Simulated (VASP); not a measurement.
# FeO (F-43m) in VASP: single point with PBE+U

Aim: the single point of FeO with PBE+U.

Everything below comes from runs of VASP 6.6.1. Logs are shortened: lines on timing, memory, paths and dates and some standing lists are left out, and cuts for length are marked.

## Step 1: The cell of the first run

The structure is cubic, space group F-43m (No. 216). Conventional cell: a = 4.747 Å, b = 4.747 Å, c = 4.747 Å, α = 90.00°, β = 90.00°, γ = 90.00°. Fe (site symmetry -43m) has 4 O at 2.06 Å within 2.7 Å. O (site symmetry -43m) has 4 Fe at 2.06 Å within 2.7 Å.

## Step 2: Single point, PBE+U

Contents of INCAR:

```
SYSTEM = FeO
PREC     = Accurate       ! precision mode
ENCUT    = 520            ! plane-wave cutoff, eV
EDIFF    = 1E-7           ! SCF threshold, eV
ISMEAR   = 0              ! smearing method
SIGMA    = 0.05           ! smearing width, eV
LREAL    = .False.        ! projectors in reciprocal space
LASPH    = .True.         ! aspherical terms in the spheres
NELM     = 150            ! most SCF steps
ALGO     = Normal         ! electronic algorithm
ISIF     = 2              ! what is computed and relaxed
LWAVE    = .False.        ! write WAVECAR
LCHARG   = .False.        ! write CHGCAR
LMAXMIX  = 4              ! l up to which the mixer works
LDAU     = .True.         ! DFT+U
LDAUTYPE = 2            
LDAUL    = 2 -1           ! shell
LDAUU    = 4 0            ! U, eV
LDAUJ    = 0 0          
LDAUPRINT= 1            
GGA      = PE             ! functional
NBANDS   = 14             ! bands
```

Contents of KPOINTS:

```
regular mesh
0
Gamma
  10 10 10
  0 0 0
```

Contents of POSCAR:

```
FeO
1.0
    0.0000000000      2.3733177188      2.3733177188
    2.3733177188      0.0000000000      2.3733177188
    2.3733177188      2.3733177188      0.0000000000
Fe O
1 1
Direct
    0.0000000000      0.0000000000      0.0000000000
    0.2500000000      0.2500000000      0.2500000000
```

Potentials or basis: VASP PAW PBE potentials, release 64 (Fe, O).

Run with:

```bash
$ cat potpaw_PBE.64/Fe/POTCAR potpaw_PBE.64/O/POTCAR > POTCAR
$ mpirun -np 1 vasp_std > vasp.out
```

OUTCAR:

```text
SYSTEM = FeO
   PREC = Accurate
   ENCUT = 520
   EDIFF = 1E-7
   ISMEAR = 0
   LREAL = .False.
   LASPH = .True.
   NELM = 150
   ISIF = 2
   GGA = PE

 ion  position               nearest neighbor table
   1  0.000  0.000  0.000-   2 2.06   2 2.06   2 2.06   2 2.06
   2  0.250  0.250  0.250-   1 2.06   1 2.06   1 2.06   1 2.06

  LATTYP: Found a face centered cubic cell.
 ALAT       =     4.7466354376

  Lattice vectors:

 A1 = (   0.0000000000,   2.3733177188,   2.3733177188)
 A2 = (   2.3733177188,   0.0000000000,   2.3733177188)
 A3 = (   2.3733177188,   2.3733177188,   0.0000000000)

Analysis of symmetry for initial positions (statically):
=====================================================================
 Subroutine PRICEL returns:
 Original cell was already a primitive cell.

 Routine SETGRP: Setting up the symmetry group for a
 face centered cubic supercell.

 Subroutine GETGRP returns: Found 24 space group operations
 (whereof 24 operations were pure point group operations)
 out of a pool of 48 trial point group operations.

The static configuration has the point symmetry T_d .

Analysis of symmetry for dynamics (positions and initial velocities):
=====================================================================
 Subroutine PRICEL returns:
 Original cell was already a primitive cell.

 Routine SETGRP: Setting up the symmetry group for a
 face centered cubic supercell.

 Subroutine GETGRP returns: Found 24 space group operations
 (whereof 24 operations were pure point group operations)
 out of a pool of 48 trial point group operations.

The dynamic configuration has the point symmetry T_d .

 Subroutine INISYM returns: Found 24 space group operations
 (whereof 24 operations are pure point group operations),
 and found     1 'primitive' translations

----------------------------------------------------------------------------------------

                                     Primitive cell

  volume of cell :      26.7361

  direct lattice vectors                    reciprocal lattice vectors
     0.000000000  2.373317719  2.373317719    -0.210675543  0.210675543  0.210675543
     2.373317719  0.000000000  2.373317719     0.210675543 -0.210675543  0.210675543
     2.373317719  2.373317719  0.000000000     0.210675543  0.210675543 -0.210675543

  length of vectors
     3.356378106  3.356378106  3.356378106     0.364900745  0.364900745  0.364900745

  position of ions in fractional coordinates (direct lattice)
     0.000000000  0.000000000  0.000000000
     0.250000000  0.250000000  0.250000000

  ion indices of the primitive-cell ions
   primitive index   ion index
                 1           1
                 2           2

----------------------------------------------------------------------------------------

 KPOINTS: regular mesh

Automatic generation of k-mesh.
 Grid dimensions read from file:
 generate k-points for:   10   10   10

 Generating k-lattice:

  Cartesian coordinates                     Fractional coordinates (reciprocal lattice)
    -0.021067554  0.021067554  0.021067554     0.100000000  0.000000000  0.000000000
     0.021067554 -0.021067554  0.021067554     0.000000000  0.100000000  0.000000000
     0.021067554  0.021067554 -0.021067554     0.000000000  0.000000000  0.100000000

  Length of vectors
     0.036490075  0.036490075  0.036490075

  Shift w.r.t. Gamma in fractional coordinates (k-lattice)
     0.000000000  0.000000000  0.000000000

 Subroutine IBZKPT returns following result:
 ===========================================

 Found     47 irreducible k-points:

 Following reciprocal coordinates:
            Coordinates               Weight
  0.000000  0.000000  0.000000      1.000000
  0.100000  0.000000  0.000000      8.000000
  0.200000  0.000000  0.000000      8.000000
  0.300000  0.000000  0.000000      8.000000
  0.400000  0.000000  0.000000      8.000000
  0.500000  0.000000  0.000000      4.000000
[... 16 lines left out ...]
  0.300000  0.300000  0.000000      6.000000
  0.400000  0.300000  0.000000     24.000000
 [... further k-points ...]
   k-points           NKPTS =     47   k-points in BZ     NKDIM =     47   number of bands    NBANDS=     14
   number of dos      NEDOS =    301   number of ions     NIONS =      2
   total plane-waves  NPLWV =  21952
   dimension x,y,z NGX =    28 NGY =   28 NGZ =   28
   dimension x,y,z NGXF=    56 NGYF=   56 NGZF=   56
   ions per type =               1   1
   NGX,Y,Z   is equivalent  to a cutoff of  13.87, 13.87, 13.87 a.u.
   NGXF,Y,Z  is equivalent  to a cutoff of  27.74, 27.74, 27.74 a.u.
 SYSTEM =  FeO
   PREC   = accura    normal or accurate (medium, high low for compatibility)
   ISTART =      0    job   : 0-new  1-cont  2-samecut
   ICHARG =      2    charge: 1-file 2-atom 10-const
   ISPIN  =      1    spin polarized calculation?
   LNONCOLLINEAR =      F non collinear calculations
   LSORBIT =      F    spin-orbit coupling
   LASPH  =      T    aspherical Exc in radial PAW
   ENCUT  =  520.0 eV  38.22 Ry    6.18 a.u.   6.24  6.24  6.24*2*pi/ulx,y,z
   NELM   =    150;   NELMIN=  2; NELMDL= -5     # of ELM steps
   EDIFF  = 0.1E-06   stopping-criterion for ELM
   LREAL  =      F    real-space projection
   EDIFFG = 0.1E-05   stopping-criterion for IOM
   NSW    =      0    number of steps for IOM
   IBRION =     -1    ionic relax: 0-MD 1-quasi-New 2-CG
   NFREE  =      0    steps in history (QN), initial steepest desc. (CG)
   ISIF   =      2    stress and relaxation
   ISYM   =      2    0-nonsym 1-usesym 2-fastsym
   POTIM  = 0.5000    time-step for ionic-motion
   TEBEG  =    0.0;   TEEND  =   0.0 temperature during run
   PSTRESS=    0.0 pullay stress
   NELECT =      14.0000    total number of electrons
   NUPDOWN=      -1.0000    fix difference up-down
   EMIN   =  10.00;   EMAX   =-10.00  energy-range for DOS
   EFERMI =   0.00;   METHOD = LEGACY
   ISMEAR =     0;   SIGMA  =   0.05  broadening in eV -4-tet -1-fermi 0-gaus
   EFERMI_NEDOS =   21; number of points for ismear=-14 and -15
   IALGO  =     38    algorithm
   IMIX   =      4    mixing-type and parameters
     AMIX     =   0.40;   BMIX     =  1.00
     AMIX_MAG =   1.60;   BMIX_MAG =  1.00
  volume/ion in A,a.u.               =      13.37        90.21
  Fermi-wavevector in a.u.,A,eV,Ry     =   1.319527  2.493545 23.689806  1.741152
  Thomas-Fermi vector in A             =   2.449419
   LORBIT       =      0    0 simple, 1 ext, 2 COOP (PROOUT), +10 PAW based schemes
 LDA+U is selected, type is set to LDAUTYPE =  2
   angular momentum for each species LDAUL =     2   -1
   U (eV)           for each species LDAUU =   4.0  0.0
   J (eV)           for each species LDAUJ =   0.0  0.0
   GGA     = PE    functional components
   LHFCALC =     F    Hartree Fock is set to
   AEXX    =    0.0000 exact exchange contribution
   IVDW    =     0    specifies the selected vdW correction
   LEPSILON=     F    determine dielectric tensor
   LRPA    =     F    only Hartree local field effects (RPA)
 non-spin polarized calculation
 Gauss-broadening in eV      SIGMA  =   0.05
  energy-cutoff  :      520.00
  volume of cell :       26.74
 maximum number of plane-waves:       736
 NGX is ok and might be reduce to    28
   NGX = 13   NGY = 13   NGZ = 13

atom =   1  type =  1  l = 2

 onsite density matrix

spin component  1

  0.4177  0.0000  0.0000 -0.0000 -0.0000
  0.0000  0.4177 -0.0000  0.0000 -0.0000
  0.0000 -0.0000  0.9397  0.0000 -0.0000
 -0.0000  0.0000  0.0000  0.4177 -0.0000
 -0.0000 -0.0000 -0.0000 -0.0000  0.9397

spin component  2

  0.4177  0.0000  0.0000 -0.0000 -0.0000
  0.0000  0.4177 -0.0000  0.0000 -0.0000
  0.0000 -0.0000  0.9397  0.0000 -0.0000
 -0.0000  0.0000  0.0000  0.4177 -0.0000
 -0.0000 -0.0000 -0.0000 -0.0000  0.9397

 occupancies and eigenvectors

  o =  0.4177  v =  0.0000 -0.9864 -0.0000  0.1641  0.0000  0.0000  0.0000  0.0000  0.0000  0.0000      0.0000  0.0000  0.0000  0.0000  0.0000  0.0000  0.0000  0.0000  0.0000  0.0000
  o =  0.4177  v =  0.0000  0.0000  0.0000  0.0000  0.0000  0.0000 -0.9864 -0.0000  0.1641  0.0000      0.0000  0.0000  0.0000  0.0000  0.0000  0.0000  0.0000  0.0000  0.0000  0.0000
  o =  0.4177  v =  0.0000  0.1641 -0.0000  0.9864 -0.0000  0.0000  0.0000  0.0000  0.0000  0.0000      0.0000  0.0000  0.0000  0.0000  0.0000  0.0000  0.0000  0.0000  0.0000  0.0000
  o =  0.4177  v =  0.0000  0.0000  0.0000  0.0000  0.0000  0.0000  0.1641 -0.0000  0.9864 -0.0000      0.0000  0.0000  0.0000  0.0000  0.0000  0.0000  0.0000  0.0000  0.0000  0.0000
  o =  0.4177  v =  0.0000  0.0000  0.0000  0.0000  0.0000  1.0000  0.0000  0.0000  0.0000  0.0000      0.0000  0.0000  0.0000  0.0000  0.0000  0.0000  0.0000  0.0000  0.0000  0.0000
  o =  0.4177  v =  1.0000  0.0000  0.0000  0.0000  0.0000  0.0000  0.0000  0.0000  0.0000  0.0000      0.0000  0.0000  0.0000  0.0000  0.0000  0.0000  0.0000  0.0000  0.0000  0.0000
  o =  0.9397  v =  0.0000  0.0000  0.0000  0.0000  0.0000  0.0000 -0.0000  0.9998 -0.0000 -0.0214      0.0000  0.0000  0.0000  0.0000  0.0000  0.0000  0.0000  0.0000  0.0000  0.0000
  o =  0.9397  v =  0.0000 -0.0000  0.9998 -0.0000 -0.0214  0.0000  0.0000  0.0000  0.0000  0.0000      0.0000  0.0000  0.0000  0.0000  0.0000  0.0000  0.0000  0.0000  0.0000  0.0000
  o =  0.9397  v =  0.0000  0.0000  0.0214 -0.0000  0.9998  0.0000  0.0000  0.0000  0.0000  0.0000      0.0000  0.0000  0.0000  0.0000  0.0000  0.0000  0.0000  0.0000  0.0000  0.0000
  o =  0.9397  v =  0.0000  0.0000  0.0000  0.0000  0.0000  0.0000  0.0000  0.0214 -0.0000  0.9998      0.0000  0.0000  0.0000  0.0000  0.0000  0.0000  0.0000  0.0000  0.0000  0.0000

 number of electron      13.9999995 magnetization

 Free energy of the ion-electron system (eV)
  ---------------------------------------------------
  ext. energy  EPLUGINS =         0.00000000
  ---------------------------------------------------
  free energy    TOTEN  =       -10.00443784 eV

  energy without entropy =       -9.99837245  energy(sigma->0) =      -10.00140514

 E-fermi :   3.2063     XC(G=0): -10.4247

 val. band max:        3.1905818758   @ k =  -0.4000   0.4000   0.2000
 cond. band min:       3.2119481423   @ k =  -0.3000   0.3000   0.0000
 fundamental gap:      0.0213662665
 Fermi energy:         3.2062799466

 k-point     1 :       0.0000    0.0000    0.0000
  band No.  band energies     occupation
      1     -16.3526      2.00000
      2      -1.9718      2.00000
      3      -1.9718      2.00000
      4      -1.9716      2.00000
      5       0.5571      2.00000
      6       0.5574      2.00000
      7       2.9486      2.00000
      8       4.5107      0.00000
      9       4.5108      0.00000
     10       4.5110      0.00000
     11      16.4044      0.00000
     12      16.4044      0.00000
     13      16.4045      0.00000
     14      21.9059      0.00000

 k-point     2 :       0.1000    0.0000    0.0000
  band No.  band energies     occupation
      1     -16.3123      2.00000
      2      -2.1564      2.00000
      3      -1.9586      2.00000
      4      -1.9585      2.00000
      5       0.5652      2.00000
      6       0.5655      2.00000
      7       3.2980      0.00947
      8       4.4178      0.00000
      9       4.4574      0.00000
     10       4.4575      0.00000
     11      15.4442      0.00000
     12      16.4655      0.00000
     13      16.4656      0.00000
     14      20.7239      0.00000
[... 343 lines left out ...]
      1     -15.9847      2.00000
      2      -3.1412      2.00000
      3      -1.7390      2.00000
      4      -1.7389      2.00000
      5       0.6119      2.00000
      6       0.7409      2.00000
      7       3.2692      0.07510
      8       3.7141      0.00000
      9       3.7142      0.00000
     10       6.2942      0.00000
     11      13.6418      0.00000
     12      14.2374      0.00000
     13      15.8412      0.00000
     14      15.8412      0.00000

 k-point    24 :       0.4000    0.3000    0.0000
  band No.  band energies     occupation
      1     -15.9006      2.00000
      2      -3.2317      2.00000
      3      -1.7519      2.00000
      4      -1.6963      2.00000
      5       0.7586      2.00000
      6       0.8016      2.00000
      7       2.7858      2.00000
      8       3.4885      0.00000
      9       3.5283      0.00000
     10       7.2365      0.00000
     11      12.7951      0.00000
     12      13.4842      0.00000
     13      15.8696      0.00000
     14      16.4012      0.00000

 [... further k-points ...]

------------------------ aborting loop because EDIFF is reached ----------------------------------------

  FORCE on cell =-STRESS in cart. coord.  units (eV):
  Direction    XX          YY          ZZ          XY          YZ          ZX
  --------------------------------------------------------------------------------------
  -------------------------------------------------------------------------------------
  Total       -4.6046343     -4.6046343     -4.6046343      0.0000000     -0.0000000     -0.0000000
  in kB     -275.9358241   -275.9358241   -275.9358241      0.0000000     -0.0000000     -0.0000000
  external PRESSURE =    -275.9358241 kB  Pullay stress =       0.0000000 kB

 VOLUME and BASIS-vectors are now :
 -----------------------------------------------------------------------------
  energy-cutoff  :      520.00
  volume of cell :       26.74
      direct lattice vectors                 reciprocal lattice vectors
     0.000000000  2.373317719  2.373317719    -0.210675543  0.210675543  0.210675543
     2.373317719  0.000000000  2.373317719     0.210675543 -0.210675543  0.210675543
     2.373317719  2.373317719  0.000000000     0.210675543  0.210675543 -0.210675543

 POSITION                                       TOTAL-FORCE (eV/Angst)
 -----------------------------------------------------------------------------------
      0.00000      0.00000      0.00000         0.000000      0.000000     -0.000000
      1.18666      1.18666      1.18666        -0.000000     -0.000000      0.000000
 -----------------------------------------------------------------------------------
    total drift:                                0.000000      0.000000      0.000000

  FREE ENERGIE OF THE ION-ELECTRON SYSTEM (eV)
  ---------------------------------------------------
  free  energy   TOTEN  =       -10.0044378383 eV

  energy  without entropy=       -9.9983724450  energy(sigma->0) =      -10.00140514
```

It took 15 s on 1 thread of AMD EPYC 9R45 (Zen 5), shared host; peak memory 0.13 GiB.

What came out:

| Quantity | Value |
| --- | --- |
| Free energy | -10.0044 eV |
| Pressure | -27.6 GPa |
| Band gap on the k mesh | zero (band 7 reaches 3.85 eV, above the bottom of band 8 at 3.13 eV) |

Eigenvalues of the final occupation matrices:
| site | spin | trace | eigenvalues |
| --- | --- | --- | --- |
| site 1 d | 1 | 3.13 | 0.42 0.42 0.42 0.94 0.94 |
| site 1 d | 2 | 3.13 | 0.42 0.42 0.42 0.94 0.94 |

Caveat: the run has no spin polarisation; U without spin polarisation on a metal has little footing. Spin polarisation is off, so any magnetic state and its effect on volume and gap are missing.
